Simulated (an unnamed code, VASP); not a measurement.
# One calculation of Al2Cu, two programs

```
Al Cu
1.0
     4.08803    0.00000    0.00000
     0.00000    4.08803    0.00000
     0.00000    0.00000    2.85133
Al Cu
2 1
Direct
  0.50000 0.00000 0.50000
  0.00000 0.50000 0.50000
  0.94811 0.94811 0.89479
```

Alike in both runs: task single point; functional r2SCAN; k mesh 12 × 12 × 16; occupations gaussian, width 0.15 eV; no spin polarisation.

|  | VASP | unnamed code |
| --- | --- | --- |
| version | VASP 6.6.1 | unnamed code |
| potentials or method | VASP PAW PBE potentials, release 64 (Al, Cu) | scalar-relativistic, plane waves, PAW |
| plane-wave cutoff (eV) | 520 | 500 |
| valence electrons in the cell | 17 | 25 |

|  | VASP | unnamed code | unnamed code less VASP |
| --- | --- | --- | --- |
| gap on the k mesh at the Fermi level (eV) | none | none | - |
| pressure (GPa) | 6.6 | 6.7 | +0.15 |
| traceless stress, the component that is largest in VASP (GPa) | 4.61 | 4.59 | -0.013 |
| rms of the force components (eV/Å) | 1.641 | 1.638 | -0.0031 |

VASP's potentials were made for PBE, not for r2SCAN. Atom by atom the forces differ by 0.005 eV/Å (rms over components). A gap of «none» marks a metal or a gap that the smearing closes. VASP's potentials hold 17 valence electrons a cell and the unnamed code's 25, so a difference there can come from the potentials and not from the codes.

Time and hardware:

|  | VASP | unnamed code |
| --- | --- | --- |
| wall time | not given | 16 s |
| run on | 1 core | 2 threads |
| processor | Intel Xeon 6975P-C (Granite Rapids) | AMD EPYC 9R45 (Zen 5) |
| launch command | `mpirun -np 1 vasp_std > vasp.out` | `dft run input.yaml --threads 2 --pin off --max-ram 5120MiB --backend cpu --events-out ev --progress --plain --runs-dir out` |

Each time is that of a single run on a shared host, so it is rough. A time includes anything else that the run computed. The unnamed code was a development build.
